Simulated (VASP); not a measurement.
# LiHF2 (P1) in VASP: notebook, part 2 of 2

VASP 6.6.1. The steps go on from the part before.

**3. Single point, PBEsol (all F atoms moved +0.075 Å, as atom 3 along Cartesian [1 1 0])**

File INCAR:

```
SYSTEM = LiHF2
PREC     = Accurate       ! precision mode
ENCUT    = 520            ! plane-wave cutoff, eV
EDIFF    = 1E-7           ! SCF threshold, eV
ISMEAR   = 0              ! smearing method
SIGMA    = 0.05           ! smearing width, eV
LREAL    = .FALSE.        ! projectors in reciprocal space
LASPH    = .TRUE.         ! aspherical terms in the spheres
NELM     = 100            ! most SCF steps
ALGO     = Normal         ! electronic algorithm
ISIF     = 2              ! what is computed and relaxed
LWAVE    = .FALSE.        ! write WAVECAR
LCHARG   = .FALSE.        ! write CHGCAR
GGA      = PS             ! functional
NBANDS   = 17             ! bands
```

File KPOINTS:

```
Automatic mesh
0
G
  9 9 9
  0 0 0
```

File POSCAR:

```
LiHF2
1.0
    1.4669835874      0.8469633691      4.3666887241
   -1.4669835874      0.8469633691      4.3666887241
    0.0000000000     -1.6939267382      4.3666887241
Li H F
1 1 2
Direct
    0.0000000000      0.0000000000      0.0000000000
    0.5000000000      0.5000000000      0.5000000000
    0.4418133204      0.4056622626      0.3924300570
    0.6152095604      0.5790585026      0.5658262970
```

Potentials or basis: VASP PAW PBE potentials, release 64 (Li_sv, H, F).

Launch:

```console
> cat potpaw_PBE.64/Li_sv/POTCAR potpaw_PBE.64/H/POTCAR potpaw_PBE.64/F/POTCAR > POTCAR
> mpirun -np 1 vasp_std > vasp.out
```

OUTCAR:

```text
SYSTEM = LiHF2
   PREC = Accurate
   ENCUT = 520
   EDIFF = 1E-7
   ISMEAR = 0
   LREAL = .FALSE.
   LASPH = .TRUE.
   NELM = 100
   ISIF = 2
   GGA = PS

 ion  position               nearest neighbor table
   1  0.000  0.000  0.000-   3 1.93   4 1.95   4 1.98   3 2.01   3 2.04   4 2.05
   2  0.500  0.500  0.500-   4 1.14   3 1.14
   3  0.442  0.406  0.392-   2 1.14   1 1.93   1 2.01   1 2.04
   4  0.615  0.579  0.566-   2 1.14   1 1.95   1 1.98   1 2.05

  LATTYP: Found a trigonal (rhomboedric) cell.
 ALAT       =     4.6837333621
 COS(alpha) =     0.8038012759

  Lattice vectors:

 A1 = (   1.4669835874,   0.8469633691,   4.3666887241)
 A2 = (  -1.4669835874,   0.8469633691,   4.3666887241)
 A3 = (   0.0000000000,  -1.6939267382,   4.3666887241)

Analysis of symmetry for initial positions (statically):
=====================================================================
 Subroutine PRICEL returns:
 Original cell was already a primitive cell.

 Routine SETGRP: Setting up the symmetry group for a
 trigonal (rhombohedral) supercell.

 Subroutine GETGRP returns: Found  1 space group operations
[... 165 lines left out ...]
  free energy    TOTEN  =       -18.57495863 eV

  energy without entropy =      -18.57495863  energy(sigma->0) =      -18.57495863

 E-fermi :  -2.3346     XC(G=0):  -9.4527

 val. band max:       -2.6726135150   @ k =  -0.4444  -0.3333  -0.4444
 cond. band min:       5.5768725278   @ k =   0.0000   0.0000   0.0000
 fundamental gap:      8.2494860428
 Fermi energy:        -2.3345754290

 k-point     1 :       0.0000    0.0000    0.0000
  band No.  band energies     occupation
      1     -42.4852      2.00000
      2     -23.7065      2.00000
      3     -22.2153      2.00000
      4      -8.4620      2.00000
      5      -3.0955      2.00000
      6      -3.0889      2.00000
[... 457 lines left out ...]
      4      -8.0497      2.00000
      5      -4.5493      2.00000
      6      -3.7558      2.00000
[... 9 lines left out ...]
     16      17.3793      0.00000
     17      20.7950      0.00000

 [... further k-points ...]
[... 5 lines left out ...]
  --------------------------------------------------------------------------------------
  -------------------------------------------------------------------------------------
  Total        0.3174878      0.3172455      0.5548037     -0.0033796     -0.0000432     -0.0282479
  in kB       15.6258714     15.6139442     27.3059048     -0.1663365     -0.0021258     -1.3902858
  external PRESSURE =      19.5152401 kB  Pullay stress =       0.0000000 kB

 VOLUME and BASIS-vectors are now :
 -----------------------------------------------------------------------------
  energy-cutoff  :      520.00
  volume of cell :       32.55
      direct lattice vectors                 reciprocal lattice vectors
     1.466983587  0.846963369  4.366688724     0.340835442  0.196781434  0.076335492
    -1.466983587  0.846963369  4.366688724    -0.340835442  0.196781434  0.076335492
     0.000000000 -1.693926738  4.366688724     0.000000000 -0.393562869  0.076335492

 POSITION                                       TOTAL-FORCE (eV/Angst)
 -----------------------------------------------------------------------------------
      0.00000      0.00000      0.00000         0.124881      0.124879     -0.001957
      0.00000      0.00000      6.55003         0.233944      0.233950      0.000232
      0.05303      0.05303      5.41428        -0.195115     -0.179491     -0.083155
      0.05303      0.05303      7.68578        -0.163710     -0.179338      0.084880
 -----------------------------------------------------------------------------------
    total drift:                                0.000008     -0.000013      0.000068

  FREE ENERGIE OF THE ION-ELECTRON SYSTEM (eV)
  ---------------------------------------------------
  free  energy   TOTEN  =       -18.5749586347 eV

  energy  without entropy=      -18.5749586347  energy(sigma->0) =      -18.57495863
```

Run time: 2.6 min. Hardware: 1 thread of Intel Xeon Platinum 8488C (Sapphire Rapids), shared host; peak memory 0.32 GiB.

Results:

| Quantity | Value |
| --- | --- |
| Free energy | -18.5750 eV |
| Largest force | 0.331 eV/Å |
| Band gap on the k mesh | 8.25 eV, indirect (least direct gap 8.38 eV) |

Forces in eV/Å, atoms in the order of the input:
```
Li   0.125  0.125 -0.002
H    0.234  0.234  0.000
F   -0.195 -0.179 -0.083
F   -0.164 -0.179  0.085
```

Caveat: the cell differs from its parent crystal (all F atoms moved +0.075 Å, as atom 3 along Cartesian [1 1 0]); the cutoff is under 1.25 times the usual one of these potentials, so pressure, stress and relaxed cells hold a basis-set (Pulay) error; the PAW data sets were made with another functional, which shifts forces and pressure a little. A k mesh can miss the band edges.

**4. Single point, PBEsol (all F atoms moved +0.087 Å, as atom 3 along Cartesian [1 1 0])**

File INCAR:

```
SYSTEM = LiHF2
PREC = Accurate
ENCUT = 520
EDIFF = 1E-7
ISMEAR = 0
SIGMA = 0.05
LREAL = .False.
LASPH = .True.
NELM = 100
ALGO = Normal
ISIF = 2
LWAVE = .False.
LCHARG = .False.
GGA = PS
NBANDS = 17
```

File KPOINTS:

```
regular mesh
0
Gamma
  9 9 9
  0 0 0
```

Edit POSCAR of step 3 so:

```diff
@@ -10,3 +10,3 @@
     0.5000000000      0.5000000000      0.5000000000
-    0.4418133204      0.4056622626      0.3924300570
-    0.6152095604      0.5790585026      0.5658262970
+    0.4465652272      0.4043889930      0.3889514198
+    0.6199614672      0.5777852330      0.5623476598
```

Launch:

```console
> cat potpaw_PBE.64/Li_sv/POTCAR potpaw_PBE.64/H/POTCAR potpaw_PBE.64/F/POTCAR > POTCAR
> mpirun -np 1 vasp_std > vasp.out
```

Wall time 2.6 min (1 thread of Intel Xeon Platinum 8488C (Sapphire Rapids), shared host); peak memory 0.32 GiB.

It converged, with:

```yaml
Free_energy: -18.5681 eV
Largest_force: 0.387 eV/Å
Band_gap_on_the_k_mesh: 8.24 eV, indirect (least direct gap 8.36 eV)
```

Forces on the atoms (eV/Å):
```
Li   0.146  0.146 -0.003
H    0.274  0.274  0.000
F   -0.231 -0.210 -0.065
F   -0.189 -0.210  0.068
```

Levels at points of the mesh, in eV from the valence-band top:
| k point | band 6 | band 7 | band 8 | band 9 | band 10 | band 11 | band 12 | band 13 |
| --- | --- | --- | --- | --- | --- | --- | --- | --- |
| (0.00, 0.00, 0.00) | -0.42 | -0.37 | -0.20 | -0.12 | 8.24 | 13.04 | 16.99 | 18.46 |

Caveat: the cell differs from its parent crystal (all F atoms moved +0.087 Å, as atom 3 along Cartesian [1 1 0]); the cutoff is under 1.25 times the usual one of these potentials, so pressure, stress and relaxed cells hold a basis-set (Pulay) error; the PAW data sets were made with another functional, which shifts forces and pressure a little.
